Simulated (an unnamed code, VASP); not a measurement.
**Two plane-wave programs on CdSe**

INCAR

```
SYSTEM = CdSe
PREC = Accurate ; ENCUT = 600
EDIFF = 1E-6 ; ISMEAR = -1
SIGMA = 0.05 ; LREAL = .False.
LASPH = .True. ; NELM = 100
ALGO = Normal ; ISIF = 3
LWAVE = .False. ; LCHARG = .False.
GGA = VW ; IBRION = 2
NSW = 60 ; EDIFFG = -0.01
```

KPOINTS

```
regular mesh
0
Gamma
  8 8 8
  0 0 0
```

File POSCAR:

```
CdSe
1.0
    0.0000000000      3.0702711986      3.0702711986
    3.0702711986      0.0000000000      3.0702711986
    3.0702711986      3.0702711986      0.0000000000
Cd Se
1 1
Direct
    0.0000000000      0.0000000000      0.0000000000
    0.2500000000      0.2500000000      0.2500000000
```

The input input.yaml:

```yaml
crystal:
  lattice:
    - [0.0, 3.0702711986, 3.0702711986]
    - [3.0702711986, 0.0, 3.0702711986]
    - [3.0702711986, 3.0702711986, 0.0]
  atoms:
    - { symbol: Cd, position: [0.0, 0.0, 0.0] }
    - { symbol: Se, position: [0.25, 0.25, 0.25] }
hamiltonian:
  xc: { exchange: slater, correlation: vwn5 }
  pseudopotentials: { kind: paw }
kpoints:
  mp_grid: { grid: [8, 8, 8] }
scf:
  occupations: { method: fermi_dirac, width: 0.05 }
output:
  forces: true
  stress: true
relax:
  f_tol: 0.01
  max_steps: 40
  cell: { stress_tol: 0.05 }
```

Alike in both runs: task relaxation of cell and atoms; functional SVWN5; k mesh 8 × 8 × 8; occupations fermi-dirac, width 0.05 eV; no spin polarisation.

```csv
,VASP,unnamed code
version,VASP 6.6.1,unnamed code
potentials or method,"VASP PAW PBE potentials, release 64 (Cd, Se)",unnamed-code PAW
plane-wave cutoff (eV),600,420
valence electrons in the cell,18,36
```

The unnamed code gave:

| Item | Value |
| --- | --- |
| relaxed volume (Å³/atom) | 27.09 |
| relaxed length of the cell vector where the two differ most in proportion (Å) | 4.247 |

Task: Which values does VASP return?

Result: Relaxed volume (Å³/atom): 27.26; relaxed length of the cell vector where the two differ most in proportion (Å): 4.256.

VASP's potentials were made for PBE, not for SVWN5. VASP's potentials hold 18 valence electrons a cell and the unnamed code's 36, so a difference there can come from the potentials and not from the codes.

Noted on the unnamed code's run: the plane-wave basis is chosen anew once the cell has moved, so the energies of steps on either side of that aren't comparable.

Cost of the runs:

|  | VASP | unnamed code |
| --- | --- | --- |
| wall time | not given | 6.7 s |
| run on | 1 core | 2 threads |
| processor | Intel Xeon 8259CL | Intel Xeon 6975P-C (Granite Rapids) |
| launch command | `mpirun -np 1 vasp_std > vasp.out` | `dft run input.yaml --threads 2 --pin off --max-ram 5120MiB --backend cpu --events-out ev --progress --plain --runs-dir out` |

Each run was timed once on a host shared with other jobs, which can slow it. The unnamed code's time covers its whole relaxation, of 5 steps. The unnamed code was a development build. These times show the scale of the cost.
